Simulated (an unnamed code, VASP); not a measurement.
# Two plane-wave programs on HfCl5

The input INCAR:

```
ALGO = Normal ; EDIFF = 1E-7
EDIFFG = -0.04 ; ENCUT = 600
GGA = PE ; IBRION = 2
ISIF = 3 ; ISMEAR = 0
LASPH = T ; LCHARG = F
LREAL = F ; LWAVE = F
NELM = 60 ; NSW = 90
PREC = Accurate ; SIGMA = 0.1
```

KPOINTS

```
k-points
0
Gamma
  6 6 6
```

The input POSCAR:

```
HfCl5
1.0
    2.8264440157      1.6318482133      6.6661424095
   -2.8264440157      1.6318482133      6.6661424095
    0.0000000000     -3.2636964266      6.6661424095
Hf Cl
1 5
Direct
    0.5000000000      0.5000000000      0.5000000000
    0.0000000000      0.0000000000      0.5000000000
    0.5000000000      0.0000000000      0.0000000000
    0.0000000000      0.5000000000      0.0000000000
    0.3834413736      0.3834413736      0.3834413736
    0.6165586264      0.6165586264      0.6165586264
```

Input for the unnamed code:

```yaml
crystal:
  lattice:
    - [2.8264440157, 1.6318482133, 6.6661424095]
    - [-2.8264440157, 1.6318482133, 6.6661424095]
    - [0.0, -3.2636964266, 6.6661424095]
  atoms:
    - { symbol: Hf, position: [0.5, 0.5, 0.5] }
    - { symbol: Cl, position: [0.0, 0.0, 0.5] }
    - { symbol: Cl, position: [0.5, 0.0, 0.0] }
    - { symbol: Cl, position: [0.0, 0.5, 0.0] }
    - { symbol: Cl, position: [0.3834413736, 0.3834413736, 0.3834413736] }
    - { symbol: Cl, position: [0.6165586264, 0.6165586264, 0.6165586264] }
basis:
  ecutwfc: 420
kpoints:
  mp_grid: { grid: [6, 6, 6] }
hamiltonian:
  xc: pbe
scf:
  occupations: { method: gaussian, width: 0.1 }
  lower_state_search: "off"
output:
  forces: true
  stress: true
  eigenvalues: true
relax:
  adjacent_minimum: "off"
  f_tol: 0.04
  max_steps: 70
  cell: { stress_tol: 0.4 }
```

Alike in both runs: task relaxation of cell and atoms; functional PBE; k mesh 6 × 6 × 6; occupations gaussian, width 0.1 eV; no spin polarisation.

|  | VASP | unnamed code |
| --- | --- | --- |
| version | VASP 6.6.1 | unnamed code |
| potentials or method | VASP PAW PBE potentials, release 64 (Hf_pv, Cl) | scalar-relativistic, plane waves, PAW |
| plane-wave cutoff (eV) | 600 | 420 |
| valence electrons in the cell | 45 | 61 |

The unnamed code gave:

```
gap on the k mesh at the Fermi level, each at its own relaxed structure (eV)  : none
relaxed volume (Å³/atom)                                                      : 30.75
relaxed length of the cell vector where the two differ most in proportion (Å) : 7.422
```

What did VASP give for the same quantities?

gap on the k mesh at the Fermi level, each at its own relaxed structure (eV): none; relaxed volume (Å³/atom): 30.65; relaxed length of the cell vector where the two differ most in proportion (Å): 7.415.

A gap of «none» marks a metal or a gap that the smearing closes. VASP's potentials hold 45 valence electrons a cell and the unnamed code's 61, so a difference there can come from the potentials and not from the codes.

Spin-orbit coupling is off throughout.

Cost of the runs:

|  | unnamed code | VASP |
| --- | --- | --- |
| wall time | 59 s | not given |
| run on | 1 thread | 1 core |
| processor | AMD EPYC (Zen 3) | AMD EPYC 7R43 (Zen 3) |
| launch command | `dft run input.yaml --threads 1 --pin off --max-ram 2560MiB --backend cpu --events-out ev --progress --plain --runs-dir out` | `mpirun -np 1 vasp_std > vasp.out` |

Each run was timed once on a shared host, so it is rough. The unnamed code's time covers its whole relaxation, of 2 steps. The unnamed code was a development build. These times show the scale of the cost.
